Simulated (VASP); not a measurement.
# CdSe (m.p) in VASP: single point with PBE

Aim: the single point of CdSe (m.p) with PBE.

All numbers are computed with VASP 6.6.1; they aren't measurements. Logs are shortened: lines on timing, memory, paths and dates and some standing lists are left out, and cuts for length are marked.

## Step 1: The cell of the first run

The cell holds a repeated cell, 18 atoms: a = 4.382 Å, b = 4.382 Å, c = 32.197 Å, α = 90.00°, β = 90.00°, γ = 120.00°.

## Step 2: Single point, PBE

The input, INCAR:

```
SYSTEM = CdSe
ALGO = Normal
EDIFF = 1E-6
ENCUT = 400
GGA = PE
GGA_COMPAT = .FALSE.
ISIF = 2
ISMEAR = 0
LASPH = .TRUE.
LCHARG = .TRUE.
LELF = .TRUE.
LREAL = .FALSE.
LVHAR = .TRUE.
LWAVE = .FALSE.
NBANDS = 96
NELM = 120
PREC = Accurate
SIGMA = 0.03
```

The input, KPOINTS:

```
k-points
0
G
  9 9 1
  0 0 0
```

The input, POSCAR:

```
CdSe
1.0
    4.3815181418      0.0000000000      0.0000000000
   -2.1907590709      3.7945060179      0.0000000000
    0.0000000000      0.0000000000     32.1974521669
Cd Se
9 9
Direct
    0.0000000000      0.0000000000     -0.0000000175
    0.3333333333      0.6666666667      0.1111110936
    0.6666666667      0.3333333333      0.2222222047
    0.0000000000      0.0000000000      0.3333333158
    0.3333333333      0.6666666667      0.4444444269
    0.6666666667      0.3333333333      0.5555555380
    0.0000000000      0.0000000000      0.6666666491
    0.3333333333      0.6666666667      0.7777777602
    0.6666666667      0.3333333333      0.8888888713
    0.0000000000      0.0000000000      0.0833333114
    0.3333333333      0.6666666667      0.1944444225
    0.6666666667      0.3333333333      0.3055555337
    0.0000000000      0.0000000000      0.4166666448
    0.3333333333      0.6666666667      0.5277777559
    0.6666666667      0.3333333333      0.6388888670
    0.0000000000      0.0000000000      0.7499999781
    0.3333333333      0.6666666667      0.8611110892
    0.6666666667      0.3333333333      0.9722222003
```

Potentials or basis: VASP PAW PBE potentials, release 64 (Cd, Se).

Command:

```sh
> cat potpaw_PBE.64/Cd/POTCAR potpaw_PBE.64/Se/POTCAR > POTCAR
> mpirun -np 1 vasp_std > vasp.out
```

OUTCAR:

```text
SYSTEM = CdSe
   EDIFF = 1E-6
   ENCUT = 400
   GGA = PE
   ISIF = 2
   ISMEAR = 0
   LASPH = .TRUE.
   LREAL = .FALSE.
   NELM = 120
   PREC = Accurate

 ion  position               nearest neighbor table
   1  0.000  0.000  1.000-  10 2.68  18 2.68  18 2.68  18 2.68
   2  0.333  0.667  0.111-  11 2.68  10 2.68  10 2.68  10 2.68
   3  0.667  0.333  0.222-  12 2.68  11 2.68  11 2.68  11 2.68
   4  0.000  0.000  0.333-  13 2.68  12 2.68  12 2.68  12 2.68
   5  0.333  0.667  0.444-  14 2.68  13 2.68  13 2.68  13 2.68
   6  0.667  0.333  0.556-  15 2.68  14 2.68  14 2.68  14 2.68
[... 10 lines left out ...]
  17  0.333  0.667  0.861-   8 2.68   9 2.68   9 2.68   9 2.68
  18  0.667  0.333  0.972-   9 2.68   1 2.68   1 2.68   1 2.68

  LATTYP: Found a hexagonal cell.
 ALAT       =     4.3815181418
 C/A-ratio  =     7.3484694402

  Lattice vectors:

 A1 = (   4.3815181418,   0.0000000000,   0.0000000000)
 A2 = (  -2.1907590709,   3.7945060179,   0.0000000000)
 A3 = (   0.0000000000,   0.0000000000,  32.1974521669)

Analysis of symmetry for initial positions (statically):
=====================================================================
 Subroutine PRICEL returns following result:

  LATTYP: Found a face centered cubic cell.
 ALAT       =     6.1964024984

  Lattice vectors:

 A1 = (   2.1907590707,  -1.2648353392,   3.5774946849)
 A2 = (  -0.0000000002,   2.5296706787,   3.5774946849)
 A3 = (  -2.1907590705,  -1.2648353396,   3.5774946849)

   9 primitive cells build up your supercell.

 Routine SETGRP: Setting up the symmetry group for a
 hexagonal supercell.

 Subroutine GETGRP returns: Found  6 space group operations
 (whereof  6 operations were pure point group operations)
 out of a pool of 24 trial point group operations.

The static configuration has the point symmetry C_3v.

Analysis of symmetry for dynamics (positions and initial velocities):
=====================================================================
 Subroutine PRICEL returns following result:

  LATTYP: Found a face centered cubic cell.
 ALAT       =     6.1964024984

  Lattice vectors:

 A1 = (   2.1907590707,  -1.2648353392,   3.5774946849)
 A2 = (  -0.0000000002,   2.5296706787,   3.5774946849)
 A3 = (  -2.1907590705,  -1.2648353396,   3.5774946849)

   9 primitive cells build up your supercell.

 Routine SETGRP: Setting up the symmetry group for a
 hexagonal supercell.

 Subroutine GETGRP returns: Found  6 space group operations
 (whereof  6 operations were pure point group operations)
 out of a pool of 24 trial point group operations.

The dynamic configuration has the point symmetry C_3v.

 Subroutine INISYM returns: Found  6 space group operations
 (whereof  6 operations are pure point group operations),
 and found     9 'primitive' translations

----------------------------------------------------------------------------------------

                                     Primitive cell

  volume of cell :      59.4783

  direct lattice vectors                    reciprocal lattice vectors
     2.190759071 -1.264835339  3.577494685     0.228231396 -0.131769458  0.093175074
    -0.000000000  2.529670679  3.577494685    -0.000000000  0.263538915  0.093175074
    -2.190759070 -1.264835340  3.577494685    -0.228231396 -0.131769458  0.093175074

  length of vectors
     4.381518226  4.381518226  4.381518226     0.279525230  0.279525230  0.279525230

  position of ions in fractional coordinates (direct lattice)
     0.999999948  0.999999948  0.999999948
     0.249999934  0.249999934  0.249999934

  ion indices of the primitive-cell ions
   primitive index   ion index
                 1           1
                 2          10

----------------------------------------------------------------------------------------

 KPOINTS: k-points

Automatic generation of k-mesh.
 Grid dimensions read from file:
 generate k-points for:    9    9    1

 Generating k-lattice:

  Cartesian coordinates                     Fractional coordinates (reciprocal lattice)
     0.025359044  0.014641051  0.000000000     0.111111111  0.000000000  0.000000000
     0.000000000  0.029282102  0.000000000     0.000000000  0.111111111  0.000000000
     0.000000000  0.000000000  0.031058358     0.000000000  0.000000000  1.000000000

  Length of vectors
     0.029282102  0.029282102  0.031058358

  Shift w.r.t. Gamma in fractional coordinates (k-lattice)
     0.000000000  0.000000000  0.000000000

 Subroutine IBZKPT returns following result:
 ===========================================

 Found     12 irreducible k-points:

 Following reciprocal coordinates:
            Coordinates               Weight
  0.000000  0.000000  0.000000      1.000000
  0.111111  0.000000  0.000000      6.000000
  0.222222  0.000000  0.000000      6.000000
  0.333333  0.000000  0.000000      6.000000
  0.444444  0.000000  0.000000      6.000000
  0.111111  0.111111  0.000000      6.000000
  0.222222  0.111111  0.000000     12.000000
  0.333333  0.111111  0.000000     12.000000
  0.444444  0.111111  0.000000      6.000000
  0.222222  0.222222  0.000000      6.000000
  0.333333  0.222222  0.000000     12.000000
  0.333333  0.333333  0.000000      2.000000
   k-points           NKPTS =     12   k-points in BZ     NKDIM =     12   number of bands    NBANDS=     96
   number of dos      NEDOS =    301   number of ions     NIONS =     18
   total plane-waves  NPLWV = 189000
   dimension x,y,z NGX =    30 NGY =   30 NGZ =  210
   dimension x,y,z NGXF=    60 NGYF=   60 NGZF=  420
   ions per type =               9   9
   NGX,Y,Z   is equivalent  to a cutoff of  11.38, 11.38, 10.84 a.u.
   NGXF,Y,Z  is equivalent  to a cutoff of  22.77, 22.77, 21.69 a.u.
 SYSTEM =  CdSe
   PREC   = accura    normal or accurate (medium, high low for compatibility)
   ISTART =      0    job   : 0-new  1-cont  2-samecut
   ICHARG =      2    charge: 1-file 2-atom 10-const
   ISPIN  =      1    spin polarized calculation?
   LNONCOLLINEAR =      F non collinear calculations
   LSORBIT =      F    spin-orbit coupling
   LASPH  =      T    aspherical Exc in radial PAW
   ENCUT  =  400.0 eV  29.40 Ry    5.42 a.u.   7.15  7.15 52.51*2*pi/ulx,y,z
   NELM   =    120;   NELMIN=  2; NELMDL= -5     # of ELM steps
   EDIFF  = 0.1E-05   stopping-criterion for ELM
   LREAL  =      F    real-space projection
   EDIFFG = 0.1E-04   stopping-criterion for IOM
   NSW    =      0    number of steps for IOM
   IBRION =     -1    ionic relax: 0-MD 1-quasi-New 2-CG
   NFREE  =      0    steps in history (QN), initial steepest desc. (CG)
   ISIF   =      2    stress and relaxation
   ISYM   =      2    0-nonsym 1-usesym 2-fastsym
   POTIM  = 0.5000    time-step for ionic-motion
   TEBEG  =    0.0;   TEEND  =   0.0 temperature during run
   PSTRESS=    0.0 pullay stress
   NELECT =     162.0000    total number of electrons
   NUPDOWN=      -1.0000    fix difference up-down
   EMIN   =  10.00;   EMAX   =-10.00  energy-range for DOS
   EFERMI =   0.00;   METHOD = LEGACY
   ISMEAR =     0;   SIGMA  =   0.03  broadening in eV -4-tet -1-fermi 0-gaus
   EFERMI_NEDOS =   21; number of points for ismear=-14 and -15
   IALGO  =     38    algorithm
   IMIX   =      4    mixing-type and parameters
     AMIX     =   0.40;   BMIX     =  1.00
     AMIX_MAG =   1.60;   BMIX_MAG =  1.00
  volume/ion in A,a.u.               =      29.74       200.69
  Fermi-wavevector in a.u.,A,eV,Ry     =   1.099122  2.077040 16.436790  1.208070
  Thomas-Fermi vector in A             =   2.235512
   LORBIT       =      0    0 simple, 1 ext, 2 COOP (PROOUT), +10 PAW based schemes
   GGA     = PE    functional components
   LHFCALC =     F    Hartree Fock is set to
   AEXX    =    0.0000 exact exchange contribution
   IVDW    =     0    specifies the selected vdW correction
   LEPSILON=     F    determine dielectric tensor
   LRPA    =     F    only Hartree local field effects (RPA)
 non-spin polarized calculation
 Gauss-broadening in eV      SIGMA  =   0.03
  energy-cutoff  :      400.00
  volume of cell :      535.31
 maximum number of plane-waves:      9752
 NGX is ok and might be reduce to    30
   NGX = 15   NGY = 15   NGZ =105

 number of electron     161.9999950 magnetization

 Free energy of the ion-electron system (eV)
  ---------------------------------------------------
  ext. energy  EPLUGINS =         0.00000000
  ---------------------------------------------------
  free energy    TOTEN  =       -49.47465662 eV

  energy without entropy =      -49.47465662  energy(sigma->0) =      -49.47465662

 E-fermi :   0.6799     XC(G=0):  -8.6345

 val. band max:        0.5149639519   @ k =   0.0000   0.0000   0.0000
 cond. band min:       1.0066659866   @ k =   0.0000   0.0000   0.0000
 fundamental gap:      0.4917020347
 Fermi energy:         0.6799391558

 k-point     1 :       0.0000    0.0000    0.0000
  band No.  band energies     occupation
      1     -11.7823      2.00000
      2     -11.7448      2.00000
      3     -11.7448      2.00000
      4     -11.6490      2.00000
      5     -11.6490      2.00000
      6     -11.5389      2.00000
[... 85 lines left out ...]
     92       6.2450      0.00000
     93       6.2751      0.00000

 k-point     2 :       0.1111    0.0000    0.0000
  band No.  band energies     occupation
      1     -11.7487      2.00000
      2     -11.7135      2.00000
      3     -11.7128      2.00000
      4     -11.6231      2.00000
      5     -11.6219      2.00000
      6     -11.5192      2.00000
[... 949 lines left out ...]
     92       5.3693      0.00000
     93       5.3836      0.00000

 k-point    12 :       0.3333    0.3333    0.0000
  band No.  band energies     occupation
      1     -11.3805      2.00000
      2     -11.3805      2.00000
      3     -11.3805      2.00000
      4     -11.3805      2.00000
      5     -11.3805      2.00000
      6     -11.3805      2.00000
[... 85 lines left out ...]
     92       5.9133      0.00000
     93       5.9133      0.00000
 [bands above 93 left out]

------------------------ aborting loop because EDIFF is reached ----------------------------------------

  FORCE on cell =-STRESS in cart. coord.  units (eV):
  Direction    XX          YY          ZZ          XY          YZ          ZX
  --------------------------------------------------------------------------------------
  -------------------------------------------------------------------------------------
  Total       -0.4324210     -0.4324210     -0.4312700      0.0000000      0.0000000      0.0000000
  in kB       -1.2942435     -1.2942435     -1.2907985      0.0000000      0.0000000      0.0000000
  external PRESSURE =      -1.2930952 kB  Pullay stress =       0.0000000 kB

 VOLUME and BASIS-vectors are now :
 -----------------------------------------------------------------------------
  energy-cutoff  :      400.00
  volume of cell :      535.31
      direct lattice vectors                 reciprocal lattice vectors
     4.381518142  0.000000000  0.000000000     0.228231396  0.131769458  0.000000000
    -2.190759071  3.794506018  0.000000000     0.000000000  0.263538915  0.000000000
     0.000000000  0.000000000 32.197452167     0.000000000  0.000000000  0.031058358

 POSITION                                       TOTAL-FORCE (eV/Angst)
 -----------------------------------------------------------------------------------
      0.00000      0.00000     32.19745         0.000000     -0.000000      0.000151
     -0.00000      2.52967      3.57749         0.000000     -0.000000      0.000151
      2.19076      1.26484      7.15499         0.000000     -0.000000      0.000151
      0.00000      0.00000     10.73248        -0.000000     -0.000000      0.000151
     -0.00000      2.52967     14.30998         0.000000     -0.000000      0.000151
      2.19076      1.26484     17.88747         0.000000     -0.000000      0.000151
[... 10 lines left out ...]
     -0.00000      2.52967     27.72558         0.000000     -0.000000     -0.000151
      2.19076      1.26484     31.30308        -0.000000     -0.000000     -0.000151
 -----------------------------------------------------------------------------------
    total drift:                               -0.000004     -0.000001     -0.000045

  FREE ENERGIE OF THE ION-ELECTRON SYSTEM (eV)
  ---------------------------------------------------
  free  energy   TOTEN  =       -49.4746566214 eV

  energy  without entropy=      -49.4746566214  energy(sigma->0) =      -49.47465662
```

It took 11 min on 1 thread of Intel Xeon 6975P-C, shared host; peak memory 0.63 GiB.

Results:

| Property | Result |
| --- | --- |
| Free energy | -49.4747 eV |
| Pressure | -0.1 GPa |
| Band gap on the k mesh | 0.49 eV |
